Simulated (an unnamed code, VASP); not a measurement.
**CsCl in VASP and in the unnamed code**

File INCAR:

```
ALGO = Normal
EDIFF = 1E-8
ENCUT = 400
GGA = PE
GGA_COMPAT = F
ISIF = 2
ISMEAR = -1
LASPH = T
LCHARG = F
LEFG = T
LREAL = F
LWAVE = F
NBANDS = 15
NELM = 120
PREC = Accurate
SIGMA = 0.03
```

KPOINTS

```
k-points
0
Gamma
  6 6 6
```

File POSCAR:

```
CsCl
1.0
    4.0924210861      0.0000000000      0.0000000000
    0.0000000000      4.0924210861      0.0000000000
    0.0000000000      0.0000000000      4.1848450000
Cs Cl
1 1
Direct
    0.0000000000      0.0000000000      0.0000000000
    0.5000000000      0.5000000000      0.5000000000
```

Input for the unnamed code:

```yaml
crystal:
  lattice:
    - [4.0924210861, 0.0, 0.0]
    - [0.0, 4.0924210861, 0.0]
    - [0.0, 0.0, 4.184845]
  atoms:
    - { symbol: Cs, position: [0.0, 0.0, 0.0] }
    - { symbol: Cl, position: [0.5, 0.5, 0.5] }
kpoints:
  mp_grid: { grid: [6, 6, 6] }
scf:
  occupations: { method: fermi_dirac, width: 0.03 }
hamiltonian:
  xc: pbe
  pseudopotentials: { kind: paw }
output:
  forces: true
  stress: true
  eigenvalues: true
  efg: { contact_densities: true }
```

Change from the starting cell: z stretched by +1.5 % at fixed volume, PAW files.

Alike in both runs: task electric field gradients; functional PBE; k mesh 6 × 6 × 6; occupations fermi-dirac, width 0.03 eV; no spin polarisation.

|  | VASP | unnamed code |
| --- | --- | --- |
| version | VASP 6.6.1 | unnamed code |
| potentials or method | VASP PAW PBE potentials, release 64 (Cs_sv, Cl) | PAW with the unnamed code's default frozen-core files, scalar-relativistic |
| plane-wave cutoff (eV) | 400 | 420 |
| valence electrons in the cell | 16 | 16 |

|  | VASP | unnamed code | unnamed code less VASP |
| --- | --- | --- | --- |
| gap on the k mesh at the Fermi level (eV) | 5.21 | 5.23 | +0.013 |
| pressure (GPa) | 1.0 | 1.0 | -0.02 |
| traceless stress, the component that is largest in VASP (GPa) | -0.42 | -0.42 | +0.001 |
| size of Vzz on the site where it differs most (V/Å²) | 11.3 | 11.7 | +0.39 |

With one functional, cell and mesh, what is left measures potentials, basis and numerics.

Neither program's run includes spin-orbit coupling.

Cost of the runs:

- unnamed code: 4 s of wall time on 1 thread of an Arm Neoverse V1, started by `dft run input.yaml --threads 1 --pin off --max-ram 2048MiB --backend cpu --events-out ev --progress --plain --runs-dir out`.

Each time is that of a single run on a host shared with other jobs, which can slow it. A run may also have computed things that aren't shown. The unnamed code was a development build.
